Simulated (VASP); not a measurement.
# ZnSb2C: single point with HSE06

Crystal: ZnSb2C.

```
Zn C Sb
1.0
     3.89306    0.00000    0.00000
    -1.94653    3.37149    0.00000
     0.00000    0.00000    6.69599
Zn C Sb
1 1 2
Direct
  0.33333 0.66667 0.00956
  0.66667 0.33333 0.50782
  0.33333 0.66667 0.39816
  0.66667 0.33333 0.83446
```

* Program: VASP 6.6.1
* Task: single point
* Functional: HSE06
* Potentials or basis: VASP PAW PBE potentials, release 64 (Zn, C, Sb)
* Cutoff: 520 eV
* k mesh: 6 × 6 × 2
* Occupations: fermi-dirac, width 0.02 eV
* Spin: no spin polarisation

- Pressure: -1.3 GPa
- Largest force: 0.252 eV/Å
- Band gap on the k mesh: zero (bands 13 and 14 overlap by 1.99 eV)

Forces in eV/Å, atoms in the order of the input:
```
Zn   0.000  0.000  0.050
C    0.000  0.000 -0.031
Sb   0.000  0.000  0.233
Sb   0.000  0.000 -0.252
```

Stress tensor (GPa, compression positive):
```
-1.46  0.00  0.00
 0.00 -1.46  0.00
 0.00  0.00 -0.86
```

Levels at points of the mesh, in eV from the Fermi level:
| k point | band 9 | band 10 | band 11 | band 12 | band 13 | band 14 | band 15 | band 16 | band 17 | band 18 |
| --- | --- | --- | --- | --- | --- | --- | --- | --- | --- | --- |
| (0.00, 0.00, 0.00) | -3.13 | -3.13 | -2.47 | -1.20 | 1.77 | 1.77 | 2.58 | 2.75 | 2.75 | 5.19 |
| (0.50, 0.00, 0.00) | -5.61 | -5.57 | -4.55 | -3.53 | -0.35 | -0.12 | 3.04 | 3.78 | 4.24 | 4.76 |
| (0.00, 0.00, 0.50) | -4.64 | -3.07 | -3.07 | -1.31 | 1.30 | 1.30 | 3.06 | 3.28 | 3.28 | 6.18 |
| (0.50, 0.00, 0.50) | -6.52 | -4.44 | -4.20 | -2.57 | -0.81 | -0.22 | 1.63 | 3.02 | 3.83 | 5.45 |

Run time: 45 min on 1 thread of Intel(R) Xeon(R) Platinum 8559C (Emerald Rapids), with other jobs on the host, peak memory 0.35 GiB.

Caveat: the k points lie up to 0.47 Å⁻¹ apart, too coarse for converged energies and pressures of a metal; the PAW data sets were made with another functional, which shifts forces and pressure a little; spin-orbit coupling is left out, which moves the levels of the heavy elements.
